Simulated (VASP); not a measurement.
A run of VASP 6.6.1:

The input INCAR:

```
SYSTEM = V
PREC = Accurate ; ENCUT = 500
EDIFF = 1E-6 ; ISMEAR = -1
SIGMA = 0.025 ; LREAL = .FALSE.
LASPH = .TRUE. ; NELM = 200
ALGO = Normal ; ISIF = 2
LWAVE = .FALSE. ; LCHARG = .FALSE.
ISPIN = 2 ; MAGMOM = 1.5
LORBIT = 11 ; LMAXMIX = 4
GGA = PE ; IVDW = 13
NBANDS = 16 ; GGA_COMPAT = .FALSE.
```

KPOINTS

```
Automatic mesh
0
Gamma
  11 11 11
  0.5 0.5 0.5
```

File POSCAR:

```
V
1.0
   -1.5143500000      1.5143500000      1.5143500000
    1.5143500000     -1.5143500000      1.5143500000
    1.5143500000      1.5143500000     -1.5143500000
V
1
Direct
    0.0000000000      0.0000000000      0.0000000000
```

Potentials or basis: VASP PAW PBE potentials, release 64 (V_sv).

Launch:

```sh
$ cat potpaw_PBE.64/V_sv/POTCAR > POTCAR
$ mpirun -np 1 vasp_std > vasp.out
```

Hardware: 1 thread of Intel(R) Xeon(R) Processor (Emerald Rapids), with other jobs on the host.

Problem. How long does it take, and how much memory?

Solution. It took 31 s on 1 thread of Intel(R) Xeon(R) Processor (Emerald Rapids), on a shared host, peak memory 0.14 GiB. Counts: scf iterations 12, k points 56.
